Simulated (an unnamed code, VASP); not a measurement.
Ga4Sb3As in VASP and in the unnamed code

```
Ga Sb As
1.0
     4.31457    0.00000    0.00000
     0.00000    4.31457    0.00000
     0.00000    0.00000   12.19343
Ga Sb As
4 3 1
Direct
  0.50000 0.00000 0.62927
  0.00000 0.50000 0.88740
  0.50000 0.00000 0.11260
  0.00000 0.50000 0.37073
  0.50000 0.50000 0.24181
  0.00000 0.00000 0.50000
  0.50000 0.50000 0.75819
  0.00000 0.00000 0.00000
```

Alike in both runs: functional PBE; k mesh 10 × 10 × 4; occupations gaussian, width 0.1 eV; no spin polarisation.

The unnamed code relaxed the structure, and its values are those at the end. VASP's run is a single point on that final structure, the one shown.

|  | VASP | unnamed code |
| --- | --- | --- |
| version | VASP 6.6.1 | unnamed code |
| potentials or method | VASP PAW PBE potentials, release 64 (Ga_d, Sb, As) | scalar-relativistic, plane waves, PAW |
| plane-wave cutoff (eV) | 520 | 420 |
| valence electrons in the cell | 72 | 112 |

|  | VASP | unnamed code | unnamed code less VASP |
| --- | --- | --- | --- |
| gap on the k mesh at the Fermi level (eV) | none | none | - |
| pressure (GPa) | 0.1 | 0.0 | -0.09 |

A gap of «none» marks a metal or a gap that the smearing closes. With one functional, cell and mesh, what is left measures potentials, basis and numerics. VASP's potentials hold 72 valence electrons a cell and the unnamed code's 112, so a difference there can come from the potentials and not from the codes.

Spin-orbit coupling is off throughout.

Cost of the runs:

|  | VASP | unnamed code |
| --- | --- | --- |
| wall time | not given | 52 s |
| run on | 1 core | 4 threads |
| processor | Intel Xeon 6975P-C (Granite Rapids) | Arm Neoverse V2 |
| launch command | `mpirun -np 1 vasp_std > vasp.out` | `dft run input.yaml --threads 4 --pin off --max-ram 8192MiB --backend cpu --events-out ev --progress --plain --runs-dir out` |

Each time is that of a single run on a shared host, so it is rough. The unnamed code's time covers its whole relaxation, of 2 steps. The unnamed code was a development build. These times show the scale of the cost.
